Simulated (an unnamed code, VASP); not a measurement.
# One calculation of NaCl, two programs

Contents of INCAR:

```
PREC = Accurate
ENCUT = 500
EDIFF = 1E-6
ISMEAR = 0
SIGMA = 0.1
LREAL = False
LASPH = True
NELM = 120
ALGO = Normal
ISIF = 2
LWAVE = False
LCHARG = False
GGA = PE
NBANDS = 22
GGA_COMPAT = False
```

KPOINTS

```
regular mesh
0
Gamma
  4 4 4
```

File POSCAR:

```
NaCl
1.0
    4.0276378872      0.0000000000      0.0000000000
    0.0000000000      4.0276378872      0.0000000000
    0.0000000000      0.0000000000      5.6959400879
Na Cl
2 2
Direct
    0.0000000000      0.0000000000      0.0000000000
    0.5000000000      0.5000000000      0.5000000000
    0.5000000000      0.5000000000      0.0000000000
    0.0000000000      0.0000000000      0.5000000000
```

Input for the unnamed code:

```yaml
crystal:
  lattice:
    - [4.0276378872, 0.0, 0.0]
    - [0.0, 4.0276378872, 0.0]
    - [0.0, 0.0, 5.6959400879]
  atoms:
    - { symbol: Na, position: [0.0, 0.0, 0.0] }
    - { symbol: Cl, position: [0.5, 0.5, 0.0] }
    - { symbol: Na, position: [0.5, 0.5, 0.5] }
    - { symbol: Cl, position: [0.0, 0.0, 0.5] }
basis:
  ecutwfc: 420
kpoints:
  mp_grid: { grid: [4, 4, 4] }
hamiltonian:
  xc: pbe
  pseudopotentials: { kind: paw, paw: { folder: soft_1 } }
scf:
  occupations: { method: gaussian, width: 0.1 }
output:
  forces: true
  stress: true
  eigenvalues: true
```

Alike in both runs: task single point; functional PBE; k mesh 4 × 4 × 4; occupations gaussian, width 0.1 eV; no spin polarisation.

|  | VASP | unnamed code |
| --- | --- | --- |
| version | VASP 6.6.1 | unnamed code |
| potentials or method | VASP PAW PBE potentials, release 64 (Na_pv, Cl) | scalar-relativistic, plane waves, PAW |
| plane-wave cutoff (eV) | 500 | 420 |
| valence electrons in the cell | 28 | 32 |

|  | VASP | unnamed code | unnamed code less VASP |
| --- | --- | --- | --- |
| gap on the k mesh at the Fermi level (eV) | 4.99 | 5.00 | +0.001 |
| least direct gap on the mesh (eV) | 4.99 | 5.00 | +0.001 |
| pressure (GPa) | 0.0 | 0.0 | +0.05 |

VASP's potentials hold 28 valence electrons a cell and the unnamed code's 32, so a difference there can come from the potentials and not from the codes.

Cost of the runs:

- unnamed code: 1.1 s of wall time on 4 threads of an AMD EPYC 7R43 (Zen 3), started by `dft run input.yaml --threads 4 --pin off --max-ram 12288MiB --backend cpu --events-out ev --progress --plain --runs-dir out`.

Each run was timed once on a host shared with other jobs, which can slow it. A time includes anything else that the run computed. The unnamed code was a development build.
